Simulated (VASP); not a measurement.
# AcTe (Fm-3m) in VASP: notebook

AcTe is run at these levels: PBEsol; tasks: single point.

All numbers are computed with VASP 6.6.1; they aren't measurements. Logs are shortened: lines on timing, memory, paths and dates and some standing lists are left out, and cuts for length are marked.

### 1 The cell of the first run

The structure is cubic, space group Fm-3m (No. 225). Conventional cell: a = 7.144 Å, b = 7.144 Å, c = 7.144 Å, α = 90.00°, β = 90.00°, γ = 90.00°. Within 4.7 Å of Ac (site symmetry m-3m) lie 6 Te at 3.57 Å. Within 4.7 Å of Te (site symmetry m-3m) lie 6 Ac at 3.57 Å.

### 2 Single point, PBEsol

File INCAR:

```
PREC = Accurate ; ENCUT = 520
EDIFF = 1E-6 ; ISMEAR = 0
SIGMA = 0.05 ; LREAL = False
LASPH = True ; NELM = 80
ALGO = Normal ; ISIF = 2
LWAVE = False ; LCHARG = False
GGA = PS ; NBANDS = 16
```

File KPOINTS:

```
Automatic mesh
0
Gamma
  6 6 6
```

File POSCAR:

```
AcTe
1.0
    0.0000000000      3.5721739512      3.5721739512
    3.5721739512      0.0000000000      3.5721739512
    3.5721739512      3.5721739512      0.0000000000
Ac Te
1 1
Direct
    0.5000000000      0.5000000000      0.5000000000
    0.0000000000      0.0000000000      0.0000000000
```

Potentials or basis: VASP PAW PBE potentials, release 64 (Ac, Te).

Command:

```console
> cat potpaw_PBE.64/Ac/POTCAR potpaw_PBE.64/Te/POTCAR > POTCAR
> mpirun -np 1 vasp_std > vasp.out
```

OUTCAR:

```text
PREC = Accurate
   ENCUT = 520
   EDIFF = 1E-6
   ISMEAR = 0
   LREAL = False
   LASPH = True
   NELM = 80
   ISIF = 2
   GGA = PS

 ion  position               nearest neighbor table
   1  0.500  0.500  0.500-   2 3.57   2 3.57   2 3.57   2 3.57   2 3.57   2 3.57
   2  0.000  0.000  0.000-   1 3.57   1 3.57   1 3.57   1 3.57   1 3.57   1 3.57

  LATTYP: Found a face centered cubic cell.
 ALAT       =     7.1443479024

  Lattice vectors:

 A1 = (   0.0000000000,   3.5721739512,   3.5721739512)
 A2 = (   3.5721739512,   0.0000000000,   3.5721739512)
 A3 = (   3.5721739512,   3.5721739512,   0.0000000000)

Analysis of symmetry for initial positions (statically):
=====================================================================
 Subroutine PRICEL returns:
 Original cell was already a primitive cell.

 Routine SETGRP: Setting up the symmetry group for a
 face centered cubic supercell.

 Subroutine GETGRP returns: Found 48 space group operations
 (whereof 48 operations were pure point group operations)
 out of a pool of 48 trial point group operations.

The static configuration has the point symmetry O_h .

Analysis of symmetry for dynamics (positions and initial velocities):
=====================================================================
 Subroutine PRICEL returns:
 Original cell was already a primitive cell.

 Routine SETGRP: Setting up the symmetry group for a
 face centered cubic supercell.

 Subroutine GETGRP returns: Found 48 space group operations
 (whereof 48 operations were pure point group operations)
 out of a pool of 48 trial point group operations.

The dynamic configuration has the point symmetry O_h .

 Subroutine INISYM returns: Found 48 space group operations
 (whereof 48 operations are pure point group operations),
 and found     1 'primitive' translations

----------------------------------------------------------------------------------------

                                     Primitive cell

  volume of cell :      91.1649

  direct lattice vectors                    reciprocal lattice vectors
     0.000000000  3.572173951  3.572173951    -0.139970787  0.139970787  0.139970787
     3.572173951  0.000000000  3.572173951     0.139970787 -0.139970787  0.139970787
     3.572173951  3.572173951  0.000000000     0.139970787  0.139970787 -0.139970787

  length of vectors
     5.051816849  5.051816849  5.051816849     0.242436515  0.242436515  0.242436515

  position of ions in fractional coordinates (direct lattice)
[... 65 lines left out ...]
   LNONCOLLINEAR =      F non collinear calculations
   LSORBIT =      F    spin-orbit coupling
   LASPH  =      T    aspherical Exc in radial PAW
   ENCUT  =  520.0 eV  38.22 Ry    6.18 a.u.   9.39  9.39  9.39*2*pi/ulx,y,z
   NELM   =     80;   NELMIN=  2; NELMDL= -5     # of ELM steps
   EDIFF  = 0.1E-05   stopping-criterion for ELM
   LREAL  =      F    real-space projection
   EDIFFG = 0.1E-04   stopping-criterion for IOM
   NSW    =      0    number of steps for IOM
   IBRION =     -1    ionic relax: 0-MD 1-quasi-New 2-CG
   NFREE  =      0    steps in history (QN), initial steepest desc. (CG)
   ISIF   =      2    stress and relaxation
   ISYM   =      2    0-nonsym 1-usesym 2-fastsym
   POTIM  = 0.5000    time-step for ionic-motion
   TEBEG  =    0.0;   TEEND  =   0.0 temperature during run
   PSTRESS=    0.0 pullay stress
   NELECT =      17.0000    total number of electrons
   NUPDOWN=      -1.0000    fix difference up-down
   EMIN   =  10.00;   EMAX   =-10.00  energy-range for DOS
[... 5 lines left out ...]
     AMIX     =   0.40;   BMIX     =  1.00
     AMIX_MAG =   1.60;   BMIX_MAG =  1.00
  volume/ion in A,a.u.               =      45.58       307.61
  Fermi-wavevector in a.u.,A,eV,Ry     =   0.935295  1.767451 11.902056  0.874776
  Thomas-Fermi vector in A             =   2.062188
   LORBIT       =      0    0 simple, 1 ext, 2 COOP (PROOUT), +10 PAW based schemes
   GGA     = PS    functional components
   LHFCALC =     F    Hartree Fock is set to
   AEXX    =    0.0000 exact exchange contribution
   IVDW    =     0    specifies the selected vdW correction
   LEPSILON=     F    determine dielectric tensor
   LRPA    =     F    only Hartree local field effects (RPA)
 non-spin polarized calculation
 Gauss-broadening in eV      SIGMA  =   0.05
  energy-cutoff  :      520.00
  volume of cell :       91.16
 maximum number of plane-waves:      2475
 NGX is ok and might be reduce to    40
   NGX = 19   NGY = 19   NGZ = 19

 number of electron      17.0000000 magnetization

 Free energy of the ion-electron system (eV)
  ---------------------------------------------------
  ext. energy  EPLUGINS =         0.00000000
  ---------------------------------------------------
  free energy    TOTEN  =       -10.46663306 eV

  energy without entropy =      -10.46564969  energy(sigma->0) =      -10.46614137

 E-fermi :   5.5979     XC(G=0):  -8.7259

 val. band max:        5.5546086740   @ k =   0.1667   0.0000   0.0000
 cond. band min:       5.6353673555   @ k =   0.1667   0.1667   0.0000
 fundamental gap:      0.0807586815
 Fermi energy:         5.5979353509

 k-point     1 :       0.0000    0.0000    0.0000
  band No.  band energies     occupation
      1     -31.3006      2.00000
      2     -10.8659      2.00000
      3     -10.8659      2.00000
      4     -10.8659      2.00000
      5      -6.3647      2.00000
      6       3.0207      2.00000
[... 281 lines left out ...]
      3     -10.9448      2.00000
      4     -10.9398      2.00000
      5      -6.0281      2.00000
      6       1.9341      2.00000
[... 8 lines left out ...]
     15       8.8704      0.00000
     16       9.0330      0.00000

------------------------ aborting loop because EDIFF is reached ----------------------------------------

  FORCE on cell =-STRESS in cart. coord.  units (eV):
  Direction    XX          YY          ZZ          XY          YZ          ZX
  --------------------------------------------------------------------------------------
  -------------------------------------------------------------------------------------
  Total       -4.5086877     -4.5086877     -4.5086877      0.0000000      0.0000000      0.0000000
  in kB      -79.2378968    -79.2378968    -79.2378968      0.0000000      0.0000000      0.0000000
  external PRESSURE =     -79.2378968 kB  Pullay stress =       0.0000000 kB

 VOLUME and BASIS-vectors are now :
 -----------------------------------------------------------------------------
  energy-cutoff  :      520.00
  volume of cell :       91.16
      direct lattice vectors                 reciprocal lattice vectors
     0.000000000  3.572173951  3.572173951    -0.139970787  0.139970787  0.139970787
     3.572173951  0.000000000  3.572173951     0.139970787 -0.139970787  0.139970787
     3.572173951  3.572173951  0.000000000     0.139970787  0.139970787 -0.139970787

 POSITION                                       TOTAL-FORCE (eV/Angst)
 -----------------------------------------------------------------------------------
      3.57217      3.57217      3.57217         0.000000      0.000000      0.000000
      0.00000      0.00000      0.00000        -0.000000     -0.000000     -0.000000
 -----------------------------------------------------------------------------------
    total drift:                                0.000000     -0.000000      0.000000

  FREE ENERGIE OF THE ION-ELECTRON SYSTEM (eV)
  ---------------------------------------------------
  free  energy   TOTEN  =       -10.4666330572 eV

  energy  without entropy=      -10.4656496904  energy(sigma->0) =      -10.46614137
```

Wall time 18 s (1 thread of Intel Xeon 6975P-C (Granite Rapids), shared host); peak memory 0.25 GiB.

Results:

```yaml
Free_energy: -10.4666 eV
Pressure: -7.9 GPa
Band_gap_on_the_k_mesh: zero (an odd number of electrons rules out a gap without spin polarisation)
```

Levels at points of the mesh, in eV from the Fermi level:
| k point | band 7 | band 8 | band 9 | band 10 | band 11 | band 12 |
| --- | --- | --- | --- | --- | --- | --- |
| (0.00, 0.00, 0.00) | -2.58 | -2.58 | -0.65 | 0.08 | 0.08 | 0.08 |
| (0.50, 0.00, 0.00) | -3.59 | -3.59 | 1.12 | 1.73 | 1.91 | 1.91 |
| (0.50, 0.50, 0.00) | -2.90 | -2.90 | -1.22 | 0.77 | 1.50 | 2.45 |

Caveat: the cell stands under tension; the PAW data sets were made with another functional, which shifts forces and pressure a little; spin-orbit coupling is left out, which moves the levels of the heavy elements; an odd number of electrons without spin polarisation forces a metal; a magnetic or distorted state may lie lower.

### 3 Single point, PBEsol

This run uses another cell than the first one, of 35.95 Å³/atom.

File INCAR:

```
SYSTEM = AcTe
PREC = Accurate
ENCUT = 520
EDIFF = 1E-7
ISMEAR = 0
SIGMA = 0.05
LREAL = .FALSE.
LASPH = .TRUE.
NELM = 100
ALGO = Fast
ISIF = 2
LWAVE = .FALSE.
LCHARG = .FALSE.
GGA = PS
NBANDS = 16
```

File KPOINTS:

```
regular mesh
0
G
  8 8 8
  0 0 0
```

File POSCAR:

```
AcTe
1.0
    0.0000000000      3.3004992300      3.3004992300
    3.3004992300      0.0000000000      3.3004992300
    3.3004992300      3.3004992300      0.0000000000
Ac Te
1 1
Direct
    0.5000000000      0.5000000000      0.5000000000
    0.0000000000      0.0000000000      0.0000000000
```

Potentials or basis: VASP PAW PBE potentials, release 64 (Ac, Te).

Command:

```console
> cat potpaw_PBE.64/Ac/POTCAR potpaw_PBE.64/Te/POTCAR > POTCAR
> mpirun -np 1 vasp_std > vasp.out
```

It took 48 s on 1 thread of Intel Xeon 6975P-C (Granite Rapids), shared host; peak memory 0.24 GiB.

Results (log left out):

* Free energy: -11.0427 eV
* Pressure: 0.0 GPa
* Band gap on the k mesh: zero (an odd number of electrons rules out a gap without spin polarisation)

Levels at points of the mesh, in eV from the Fermi level:
```csv
k point,band 4,band 5,band 6,band 7,band 8,band 9,band 10,band 11,band 12,band 13
"(0.00, 0.00, 0.00)",-15.72,-12.48,-2.57,-2.57,-2.57,0.03,0.03,0.03,0.49,0.89
"(0.50, 0.00, 0.00)",-15.74,-11.14,-5.52,-4.03,-4.03,1.34,2.47,2.60,2.60,3.03
"(0.50, 0.50, 0.00)",-15.88,-12.12,-3.48,-2.81,-2.81,-1.68,1.89,2.08,3.57,3.81
```

Caveat: the PAW data sets were made with another functional, which shifts forces and pressure a little; spin-orbit coupling is left out, which moves the levels of the heavy elements; an odd number of electrons without spin polarisation forces a metal; a magnetic or distorted state may lie lower.

(Part 1 of 2 ends here.)

The gap in the log of VASP goes by the Fermi energy; the results here count the filled bands.